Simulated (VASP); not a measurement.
Wanted: the native input for a VASP 6.6.1 run.

```
Task                               : single point
Functional                         : PBE0
Potentials or basis                : VASP PAW PBE potentials, release 64 (Si, O)
Cutoff                             : 520 eV
k mesh                             : 1 × 1 × 1
Occupations                        : fermi-dirac, width 0.01 eV
Spin                               : no spin polarisation
Dipole correction                  : no
Grid for exact exchange (PRECFOCK) : Fast
Further INCAR settings             : LREAL = Auto; ALGO = Normal; EDIFF = 1e-06; NBANDS = 123
Share of exact exchange            : 0.25
```

Si12O25 (a cell with a defect):

```
Si O
1.0
    -2.51041    4.34816    5.50927
     5.02082    0.00000    5.50927
     5.02082    8.69631    0.00000
Si O
12 25
Direct
  0.40264 0.89536 0.06610
  0.90388 0.44496 0.28184
  0.99398 0.00558 0.27602
  0.50909 0.49533 0.01833
  0.09147 0.58008 0.45966
  0.60288 0.06115 0.20389
  0.41034 0.94237 0.53321
  0.91127 0.43178 0.79225
  0.00507 0.00860 0.76188
  0.50950 0.52641 0.49268
  0.10957 0.57613 0.94709
  0.61836 0.10555 0.67369
  0.05356 0.49085 0.34654
  0.57262 0.95810 0.09539
  0.05332 0.81861 0.40779
  0.58085 0.29309 0.13232
  0.18841 0.01500 0.13901
  0.67744 0.56238 0.33843
  0.31816 0.49006 0.47069
  0.82143 0.96933 0.22955
  0.42890 0.65963 0.11260
  0.92223 0.20819 0.32712
  0.43455 0.03124 0.35790
  0.95706 0.52375 0.10574
  0.07912 0.47691 0.83754
  0.57635 0.99462 0.57683
  0.06713 0.81289 0.88559
  0.61973 0.33369 0.59598
  0.19047 0.03602 0.61863
  0.69477 0.53399 0.87820
  0.33273 0.48739 0.96211
  0.82469 0.98849 0.71433
  0.44368 0.70599 0.56902
  0.93353 0.19642 0.83052
  0.42376 0.92951 0.89000
  0.93850 0.52357 0.61742
  0.42957 0.13714 0.81782
```

The input as run:

POSCAR

```
Si12O25
1.0
   -2.5104095100      4.3481568300      5.5092742100
    5.0208190300      0.0000000000      5.5092742100
    5.0208190300      8.6963136500      0.0000000000
Si O
12 25
Direct
    0.4026444700      0.8953607800      0.0661031700
    0.9038849700      0.4449605900      0.2818370600
   -0.0060150000      0.0055843900      0.2760175900
    0.5090909200      0.4953268800      0.0183250100
    0.0914712200      0.5800807900      0.4596632500
    0.6028756200      0.0611461300      0.2038856700
    0.4103358200      0.9423736800      0.5332136700
    0.9112704900      0.4317801500      0.7922453400
    0.0050689300      0.0085980300      0.7618811100
    0.5095036300      0.5264114000      0.4926750300
    0.1095744100      0.5761322600      0.9470935900
    0.6183579300      0.1055512000      0.6736946400
    0.0535552000      0.4908510200      0.3465385800
    0.5726215400      0.9581035900      0.0953944500
    0.0533152400      0.8186056000      0.4077920900
    0.5808503700      0.2930852400      0.1323176800
    0.1884116300      0.0149992900      0.1390112800
    0.6774367400      0.5623828400      0.3384293200
    0.3181635000      0.4900582800      0.4706909500
    0.8214341400      0.9693305400      0.2295483900
    0.4288991100      0.6596336500      0.1126043100
    0.9222250400      0.2081927000      0.3271188200
    0.4345535000      0.0312375500      0.3579011700
    0.9570613600      0.5237526000      0.1057395100
    0.0791225100      0.4769074200      0.8375357600
    0.5763530000      0.9946201300      0.5768267700
    0.0671278600      0.8128891400      0.8855935300
    0.6197282400      0.3336859100      0.5959812100
    0.1904676900      0.0360246100      0.6186282900
    0.6947729100      0.5339946800      0.8782049200
    0.3327271100      0.4873892500      0.9621149800
    0.8246901000      0.9884930600      0.7143282200
    0.4436751400      0.7059922100      0.5690183200
    0.9335332500      0.1964158900      0.8305201900
    0.4237572600     -0.0704857400      0.8900006200
    0.9384965900      0.5235721600      0.6174200500
    0.4295695000      0.1371406100      0.8178205700
```

INCAR.step1

```
SYSTEM = Si12O25
  ALGO = Normal
  EDIFF = 1E-5
  ENCUT = 520
  GGA = PE
  GGA_COMPAT = .False.
  ISIF = 2
  ISMEAR = -1
  LASPH = .True.
  LCHARG = .False.
  LREAL = Auto
  LWAVE = .True.
  NBANDS = 123
  NELM = 120
  PREC = Accurate
  SIGMA = 0.01
```

INCAR.step2

```
SYSTEM = Si12O25
  AEXX = 0.25
  ALGO = Normal
  EDIFF = 1E-6
  ENCUT = 520
  GGA = PE
  GGA_COMPAT = .False.
  ISIF = 2
  ISMEAR = -1
  ISTART = 1
  LASPH = .True.
  LCHARG = .False.
  LHFCALC = .True.
  LREAL = Auto
  LWAVE = .False.
  NBANDS = 123
  NELM = 120
  PREC = Accurate
  PRECFOCK = Fast
  SIGMA = 0.01
```

KPOINTS

```
k-points
0
Gamma
  1 1 1
  0 0 0
```

Potentials or basis: VASP PAW PBE potentials, release 64 (Si, O).

Launch:

```sh
$ cat potpaw_PBE.64/Si/POTCAR potpaw_PBE.64/O/POTCAR > POTCAR
$ cp INCAR.step1 INCAR
$ mpirun -np 1 vasp_gam > vasp.out
$ cp INCAR.step2 INCAR
$ mpirun -np 1 vasp_gam > vasp.out
```

It gave:

The pressure is -4.7 GPa, the largest force is 0.892 eV/Å and the band gap on the k mesh is 7.74 eV.

Caveat: the k points lie up to 0.92 Å⁻¹ apart; the PAW data sets were made with another functional, which shifts forces and pressure a little.

Wall time 9.2 min on 1 thread of Oxide Virtual Turin-like Processor (shared host), peak memory 0.53 GiB.
